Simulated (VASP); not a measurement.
Wanted: the native input for a VASP 6.6.1 run.

- Task: relaxation of shape and atoms at fixed volume
- Functional: LDA
- Potentials or basis: VASP PAW LDA potentials, release 64 (Th, As)
- Cutoff: 600 eV
- k mesh: 8 × 8 × 4
- Occupations: gaussian, width 0.05 eV
- Spin: no spin polarisation
- Dipole correction: no
- Further INCAR settings: ALGO = Normal; EDIFF = 1e-07; IBRION = 2; EDIFFG = -0.01; NSW = 60; ISIF = 4

The structure of ThAs lies in POSCAR:

```
ThAs
1.0
    4.1630949646      0.0000000000      0.0000000000
    0.0000000000      4.1630949646      0.0000000000
    0.0000000000      0.0000000000      7.7176340410
Th As
2 2
Direct
    0.0000000000      0.5000000000      0.0000000000
    0.5000000000      0.0000000000      0.5000000000
    0.0000000000      0.0000000000      0.2500000000
    0.0000000000      0.0000000000      0.7500000000
```

The input as run:

INCAR

```
SYSTEM = ThAs
ALGO     = Normal         ! electronic algorithm
EDIFF    = 1E-7           ! SCF threshold, eV
EDIFFG   = -0.01          ! ionic threshold
ENCUT    = 600            ! plane-wave cutoff, eV
IBRION   = 2              ! ionic algorithm
ISIF     = 4              ! what is computed and relaxed
ISMEAR   = 0              ! smearing method
LASPH    = .TRUE.         ! aspherical terms in the spheres
LCHARG   = .FALSE.        ! write CHGCAR
LREAL    = .FALSE.        ! projectors in reciprocal space
LWAVE    = .FALSE.        ! write WAVECAR
NELM     = 100            ! most SCF steps
NSW      = 60             ! ionic steps
PREC     = Accurate       ! precision mode
SIGMA    = 0.05           ! smearing width, eV
```

KPOINTS

```
k-points
0
G
  8 8 4
  0 0 0
```

Potentials or basis: VASP PAW LDA potentials, release 64 (Th, As).

The run is started by

```console
$ cat potpaw_LDA.64/Th/POTCAR potpaw_LDA.64/As/POTCAR > POTCAR
$ mpirun -np 1 vasp_std > vasp.out
```

Results of the run:

```
Energy gained by relaxing : 0.2 meV/atom
Ionic steps               : 3
Pressure after relaxing   : 0.2 GPa
Band gap on the k mesh    : zero (bands 17 and 18 overlap by 1.57 eV)
```

Caveat: spin-orbit coupling is left out, which moves the levels of the heavy elements.

It took 3.3 min on 1 thread of Intel(R) Xeon(R) Platinum 8488C (Sapphire Rapids), with other jobs on the host, peak memory 0.36 GiB.
